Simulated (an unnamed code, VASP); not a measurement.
Given: the input of a run of VASP 6.6.1 on FeO.

File INCAR:

```
ALGO     = Normal         # electronic algorithm
EDIFF    = 1E-7           # SCF threshold, eV
ENCUT    = 520            # plane-wave cutoff, eV
GGA      = PE             # functional
ISIF     = 2              # what is computed and relaxed
ISMEAR   = 0              # smearing method
ISPIN    = 2              # spin polarisation
LASPH    = T              # aspherical terms in the spheres
LCHARG   = F              # write CHGCAR
LMAXMIX  = 4              # l up to which the mixer works
LORBIT   = 11             # projections on sites
LREAL    = F              # projectors in reciprocal space
LWAVE    = F              # write WAVECAR
MAGMOM   = 3 0            # initial moments
NBANDS   = 18             # bands
NELM     = 150            # most SCF steps
PREC     = Accurate       # precision mode
SIGMA    = 0.020999999999999998 # smearing width, eV
```

File KPOINTS:

```
k-points
0
Gamma
  11 11 11
```

The input POSCAR:

```
FeO
1.0
    0.0000000000      2.1554000000      2.1554000000
    2.1554000000      0.0000000000      2.1554000000
    2.1554000000      2.1554000000      0.0000000000
Fe O
1 1
Direct
    0.0000000000      0.0000000000      0.0000000000
    0.5000000000      0.5000000000      0.5000000000
```

Potentials or basis: VASP PAW PBE potentials, release 64 (Fe, O).

Launch:

```bash
$ cat potpaw_PBE.64/Fe/POTCAR potpaw_PBE.64/O/POTCAR > POTCAR
$ mpirun -np 1 vasp_std > vasp.out
```

Problem. Translate it to the unnamed code. Potentials there: all-electron LAPW, scalar-relativistic.

Solution. As run (the cutoff follows the program's own potentials):

input.yaml

```yaml
crystal:
  lattice:
    - [0.0, 2.1554, 2.1554]
    - [2.1554, 0.0, 2.1554]
    - [2.1554, 2.1554, 0.0]
  atoms:
    - { symbol: Fe, position: [0.0, 0.0, 0.0], spin: 3.0 }
    - { symbol: O, position: [0.5, 0.5, 0.5] }
kpoints:
  mp_grid: { grid: [11, 11, 11] }
scf:
  occupations: { method: gaussian, width: 0.021 }
hamiltonian:
  xc: pbe
  pseudopotentials: { kind: all_electron, lapw: { basis_error: 0.001 } }
magnetization:
  spin_polarized: true
output:
  forces: true
  stress: true
  eigenvalues: true
```

Potentials or basis: all-electron LAPW, scalar-relativistic.

The run is started by

```console
$ dft run input.yaml --threads 2 --pin off --max-ram 6144MiB --backend cpu --events-out ev --progress --plain --runs-dir out
```

Both were run:

|  | VASP | unnamed code | unnamed code less VASP |
| --- | --- | --- | --- |
| gap on the k mesh at the Fermi level (eV) | none | none | - |
| pressure (GPa) | -0.2 | -0.4 | -0.21 |
| net moment per atom (μB) | 2.00 | 2.00 | 0.000 |
| size of the moment on the site where the two differ most (μB) | 0.30 | 0.32 | +0.019 |

Site moments also hang on the region over which each program counts them. A gap of «none» marks a metal or a gap that the smearing closes. The unnamed code ran all-electron here, and VASP with PAW potentials.

Cost of the runs:

- unnamed code: 13 s of wall time on 2 threads of an Arm Neoverse V1, started by `dft run input.yaml --threads 2 --pin off --max-ram 6144MiB --backend cpu --events-out ev --progress --plain --runs-dir out`.

Each run was timed once on a host shared with other jobs, which can slow it. A time includes anything else that the run computed. The unnamed code was a development build.
